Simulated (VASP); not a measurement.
# Sr in VASP: single point with PBE

Aim: the single point of Sr with PBE.

Program: VASP 6.6.1. These are calculated values, not measurements. Logs are shortened: lines on timing, memory, paths and dates and some standing lists are left out, and cuts for length are marked.

### Step 1. The cell of the first run

The cell holds a sublattice, 2 atoms: a = 3.951 Å, b = 3.951 Å, c = 6.987 Å, α = 90.00°, β = 90.00°, γ = 90.00°.

### Step 2. Single point, PBE

INCAR reads:

```
PREC = Accurate
ENCUT = 400
EDIFF = 1E-6
ISMEAR = 0
SIGMA = 0.1
LREAL = False
LASPH = True
NELM = 120
ALGO = Normal
ISIF = 2
LWAVE = False
LCHARG = False
GGA = PE
NBANDS = 17
GGA_COMPAT = False
```

KPOINTS reads:

```
regular mesh
0
Gamma
  6 6 4
```

POSCAR reads:

```
Sr
1.0
    3.9513880000      0.0000000000      0.0000000000
    0.0000000000      3.9513880000      0.0000000000
    0.0000000000      0.0000000000      6.9866850000
Sr
2
Direct
    0.0000000000      0.0000000000      0.2425250000
    0.0000000000      0.0000000000      0.7574750000
```

Potentials or basis: VASP PAW PBE potentials, release 64 (Sr_sv).

Run with:

```sh
$ cat potpaw_PBE.64/Sr_sv/POTCAR > POTCAR
$ mpirun -np 1 vasp_std > vasp.out
```

OUTCAR:

```text
PREC = Accurate
   ENCUT = 400
   EDIFF = 1E-6
   ISMEAR = 0
   LREAL = False
   LASPH = True
   NELM = 120
   ISIF = 2
   GGA = PE

 ion  position               nearest neighbor table
   1  0.000  0.000  0.243-   2 3.39   2 3.60
   2  0.000  0.000  0.757-   1 3.39   1 3.60

  LATTYP: Found a simple tetragonal cell.
 ALAT       =     3.9513880000
 C/A-ratio  =     1.7681596948

  Lattice vectors:

 A1 = (   3.9513880000,   0.0000000000,   0.0000000000)
 A2 = (   0.0000000000,   3.9513880000,   0.0000000000)
 A3 = (   0.0000000000,   0.0000000000,   6.9866850000)

Analysis of symmetry for initial positions (statically):
=====================================================================
 Subroutine PRICEL returns:
 Original cell was already a primitive cell.

 Routine SETGRP: Setting up the symmetry group for a
 simple tetragonal supercell.

 Subroutine GETGRP returns: Found 16 space group operations
 (whereof 16 operations were pure point group operations)
 out of a pool of 16 trial point group operations.

The static configuration has the point symmetry D_4h.

Analysis of symmetry for dynamics (positions and initial velocities):
=====================================================================
 Subroutine PRICEL returns:
 Original cell was already a primitive cell.

 Routine SETGRP: Setting up the symmetry group for a
 simple tetragonal supercell.

 Subroutine GETGRP returns: Found 16 space group operations
 (whereof 16 operations were pure point group operations)
 out of a pool of 16 trial point group operations.

The dynamic configuration has the point symmetry D_4h.

 Subroutine INISYM returns: Found 16 space group operations
 (whereof 16 operations are pure point group operations),
 and found     1 'primitive' translations

----------------------------------------------------------------------------------------

                                     Primitive cell

  volume of cell :     109.0864

  direct lattice vectors                    reciprocal lattice vectors
     3.951388000  0.000000000  0.000000000     0.253075628  0.000000000  0.000000000
     0.000000000  3.951388000  0.000000000     0.000000000  0.253075628  0.000000000
     0.000000000  0.000000000  6.986685000     0.000000000  0.000000000  0.143129395

  length of vectors
     3.951388000  3.951388000  6.986685000     0.253075628  0.253075628  0.143129395

  position of ions in fractional coordinates (direct lattice)
     0.000000000  0.000000000  0.242525000
     0.000000000  0.000000000  0.757475000

  ion indices of the primitive-cell ions
   primitive index   ion index
                 1           1
                 2           2

----------------------------------------------------------------------------------------

 KPOINTS: regular mesh

Automatic generation of k-mesh.
 Grid dimensions read from file:
 generate k-points for:    6    6    4

 Generating k-lattice:

  Cartesian coordinates                     Fractional coordinates (reciprocal lattice)
     0.042179271  0.000000000  0.000000000     0.166666667  0.000000000  0.000000000
     0.000000000  0.042179271  0.000000000     0.000000000  0.166666667  0.000000000
     0.000000000  0.000000000  0.035782349     0.000000000  0.000000000  0.250000000

  Length of vectors
     0.042179271  0.042179271  0.035782349

  Shift w.r.t. Gamma in fractional coordinates (k-lattice)
     0.000000000  0.000000000  0.000000000

 Subroutine IBZKPT returns following result:
 ===========================================

 Found     30 irreducible k-points:

 Following reciprocal coordinates:
            Coordinates               Weight
  0.000000  0.000000  0.000000      1.000000
  0.166667  0.000000  0.000000      4.000000
  0.333333  0.000000  0.000000      4.000000
  0.500000  0.000000  0.000000      2.000000
  0.166667  0.166667  0.000000      4.000000
  0.333333  0.166667  0.000000      8.000000
[... 16 lines left out ...]
  0.333333  0.000000  0.500000      4.000000
  0.500000  0.000000  0.500000      2.000000
 [... further k-points ...]
   k-points           NKPTS =     30   k-points in BZ     NKDIM =     30   number of bands    NBANDS=     17
   number of dos      NEDOS =    301   number of ions     NIONS =      2
   total plane-waves  NPLWV =  37632
   dimension x,y,z NGX =    28 NGY =   28 NGZ =   48
   dimension x,y,z NGXF=    56 NGYF=   56 NGZF=   96
   ions per type =               2
   NGX,Y,Z   is equivalent  to a cutoff of  11.78, 11.78, 11.42 a.u.
   NGXF,Y,Z  is equivalent  to a cutoff of  23.56, 23.56, 22.84 a.u.
 SYSTEM =  unknown system
   PREC   = accura    normal or accurate (medium, high low for compatibility)
   ISTART =      0    job   : 0-new  1-cont  2-samecut
   ICHARG =      2    charge: 1-file 2-atom 10-const
   ISPIN  =      1    spin polarized calculation?
   LNONCOLLINEAR =      F non collinear calculations
   LSORBIT =      F    spin-orbit coupling
   LASPH  =      T    aspherical Exc in radial PAW
   ENCUT  =  400.0 eV  29.40 Ry    5.42 a.u.   6.44  6.44 11.39*2*pi/ulx,y,z
   NELM   =    120;   NELMIN=  2; NELMDL= -5     # of ELM steps
   EDIFF  = 0.1E-05   stopping-criterion for ELM
   LREAL  =      F    real-space projection
   EDIFFG = 0.1E-04   stopping-criterion for IOM
   NSW    =      0    number of steps for IOM
   IBRION =     -1    ionic relax: 0-MD 1-quasi-New 2-CG
   NFREE  =      0    steps in history (QN), initial steepest desc. (CG)
   ISIF   =      2    stress and relaxation
   ISYM   =      2    0-nonsym 1-usesym 2-fastsym
   POTIM  = 0.5000    time-step for ionic-motion
   TEBEG  =    0.0;   TEEND  =   0.0 temperature during run
   PSTRESS=    0.0 pullay stress
   NELECT =      20.0000    total number of electrons
   NUPDOWN=      -1.0000    fix difference up-down
   EMIN   =  10.00;   EMAX   =-10.00  energy-range for DOS
   EFERMI =   0.00;   METHOD = LEGACY
   ISMEAR =     0;   SIGMA  =   0.10  broadening in eV -4-tet -1-fermi 0-gaus
   EFERMI_NEDOS =   21; number of points for ismear=-14 and -15
   IALGO  =     38    algorithm
   IMIX   =      4    mixing-type and parameters
     AMIX     =   0.40;   BMIX     =  1.00
     AMIX_MAG =   1.60;   BMIX_MAG =  1.00
  volume/ion in A,a.u.               =      54.54       368.08
  Fermi-wavevector in a.u.,A,eV,Ry     =   0.930025  1.757493 11.768313  0.864947
  Thomas-Fermi vector in A             =   2.056370
   LORBIT       =      0    0 simple, 1 ext, 2 COOP (PROOUT), +10 PAW based schemes
   GGA     = PE    functional components
   LHFCALC =     F    Hartree Fock is set to
   AEXX    =    0.0000 exact exchange contribution
   IVDW    =     0    specifies the selected vdW correction
   LEPSILON=     F    determine dielectric tensor
   LRPA    =     F    only Hartree local field effects (RPA)
 non-spin polarized calculation
 Gauss-broadening in eV      SIGMA  =   0.10
  energy-cutoff  :      400.00
  volume of cell :      109.09
 maximum number of plane-waves:      2003
 NGX is ok and might be reduce to    28
   NGX = 13   NGY = 13   NGZ = 23

 number of electron      19.9999999 magnetization

 Free energy of the ion-electron system (eV)
  ---------------------------------------------------
  ext. energy  EPLUGINS =         0.00000000
  ---------------------------------------------------
  free energy    TOTEN  =        -2.31972306 eV

  energy without entropy =       -2.30889685  energy(sigma->0) =       -2.31430996

 E-fermi :   1.3918     XC(G=0):  -7.3482

 val. band max:        1.3632441266   @ k =   0.5000   0.3333   0.5000
 cond. band min:       1.4228835776   @ k =   0.5000   0.3333   0.0000
 fundamental gap:      0.0596394509
 Fermi energy:         1.3917614607

 k-point     1 :       0.0000    0.0000    0.0000
  band No.  band energies     occupation
      1     -35.3462      2.00000
      2     -35.2852      2.00000
      3     -17.7169      2.00000
      4     -17.2115      2.00000
      5     -17.2115      2.00000
      6     -17.1411      2.00000
[... 9 lines left out ...]
     16       3.9276      0.00000
     17       6.1165      0.00000

 k-point     2 :       0.1667    0.0000    0.0000
  band No.  band energies     occupation
      1     -35.3430      2.00000
      2     -35.2821      2.00000
      3     -17.7093      2.00000
      4     -17.2685      2.00000
      5     -17.2067      2.00000
      6     -17.1926      2.00000
[... 9 lines left out ...]
     16       4.0125      0.00000
     17       5.4556      0.00000

 k-point     3 :       0.3333    0.0000    0.0000
  band No.  band energies     occupation
      1     -35.3364      2.00000
      2     -35.2760      2.00000
      3     -17.6942      2.00000
      4     -17.3798      2.00000
      5     -17.2938      2.00000
      6     -17.1972      2.00000
[... 9 lines left out ...]
     16       4.1960      0.00000
     17       4.6623      0.00000

 k-point     4 :       0.5000    0.0000    0.0000
  band No.  band energies     occupation
      1     -35.3332      2.00000
      2     -35.2729      2.00000
      3     -17.6865      2.00000
      4     -17.4343      2.00000
      5     -17.3434      2.00000
      6     -17.1924      2.00000
[... 9 lines left out ...]
     16       4.2966      0.00000
     17       4.3649      0.00000
[... 343 lines left out ...]
      1     -35.3228      2.00000
      2     -35.3026      2.00000
      3     -17.4711      2.00000
      4     -17.3089      2.00000
      5     -17.2413      2.00000
      6     -17.2199      2.00000
[... 9 lines left out ...]
     16       4.5884      0.00000
     17       4.8198      0.00000

 k-point    23 :       0.3333    0.0000    0.5000
  band No.  band energies     occupation
      1     -35.3164      2.00000
      2     -35.2963      2.00000
      3     -17.4589      2.00000
      4     -17.3485      2.00000
      5     -17.3263      2.00000
      6     -17.2964      2.00000
[... 9 lines left out ...]
     16       4.5130      0.00000
     17       4.8330      0.00000

 k-point    24 :       0.5000    0.0000    0.5000
  band No.  band energies     occupation
      1     -35.3132      2.00000
      2     -35.2931      2.00000
      3     -17.4526      2.00000
      4     -17.4012      2.00000
      5     -17.3772      2.00000
      6     -17.2914      2.00000
[... 9 lines left out ...]
     16       4.6600      0.00000
     17       4.7695      0.00000

 [... further k-points ...]

------------------------ aborting loop because EDIFF is reached ----------------------------------------

  FORCE on cell =-STRESS in cart. coord.  units (eV):
  Direction    XX          YY          ZZ          XY          YZ          ZX
  --------------------------------------------------------------------------------------
  -------------------------------------------------------------------------------------
  Total       -0.9139554     -0.9139554      3.1950142      0.0000000      0.0000000      0.0000000
  in kB      -13.4234790    -13.4234790     46.9259267      0.0000000      0.0000000      0.0000000
  external PRESSURE =       6.6929896 kB  Pullay stress =       0.0000000 kB

 VOLUME and BASIS-vectors are now :
 -----------------------------------------------------------------------------
  energy-cutoff  :      400.00
  volume of cell :      109.09
      direct lattice vectors                 reciprocal lattice vectors
     3.951388000  0.000000000  0.000000000     0.253075628  0.000000000  0.000000000
     0.000000000  3.951388000  0.000000000     0.000000000  0.253075628  0.000000000
     0.000000000  0.000000000  6.986685000     0.000000000  0.000000000  0.143129395

 POSITION                                       TOTAL-FORCE (eV/Angst)
 -----------------------------------------------------------------------------------
      0.00000      0.00000      1.69445         0.000000      0.000000      0.333701
      0.00000      0.00000      5.29224        -0.000000     -0.000000     -0.333701
 -----------------------------------------------------------------------------------
    total drift:                                0.000000     -0.000000      0.000000

  FREE ENERGIE OF THE ION-ELECTRON SYSTEM (eV)
  ---------------------------------------------------
  free  energy   TOTEN  =        -2.3197230619 eV

  energy  without entropy=       -2.3088968483  energy(sigma->0) =       -2.31430996
```

It took 33 s on 1 thread of AMD EPYC 7R43 (Zen 3), shared host; peak memory 0.16 GiB.

Results:

```yaml
Free_energy: -2.3197 eV
Pressure: 0.7 GPa
Largest_force: 0.334 eV/Å
Band_gap_on_the_k_mesh: zero (bands 10 and 11 overlap by 0.75 eV)
```

Forces in eV/Å, atoms in the order of the input:
```
Sr   0.000  0.000  0.334
Sr   0.000  0.000 -0.334
```

Stress tensor (GPa, compression positive):
```
-1.34  0.00  0.00
 0.00 -1.34  0.00
 0.00  0.00  4.69
```

Levels at points of the mesh, in eV from the Fermi level:
| k point | band 8 | band 9 | band 10 | band 11 | band 12 | band 13 |
| --- | --- | --- | --- | --- | --- | --- |
| (0.00, 0.00, 0.00) | -18.44 | -3.38 | -0.58 | 0.32 | 0.71 | 0.73 |
| (0.50, 0.00, 0.00) | -18.43 | -1.38 | -0.55 | -0.22 | 1.12 | 1.18 |
| (0.50, 0.50, 0.00) | -18.41 | -0.40 | 0.29 | 0.29 | 0.29 | 1.16 |
| (0.00, 0.00, 0.50) | -18.56 | -2.45 | -2.36 | 1.07 | 1.22 | 1.38 |
| (0.50, 0.00, 0.50) | -18.54 | -0.37 | -0.31 | -0.26 | -0.21 | 2.06 |
| (0.50, 0.50, 0.50) | -18.66 | 0.13 | 0.28 | 0.94 | 0.94 | 1.14 |

The gap in the log of VASP goes by the Fermi energy; the results here count the filled bands.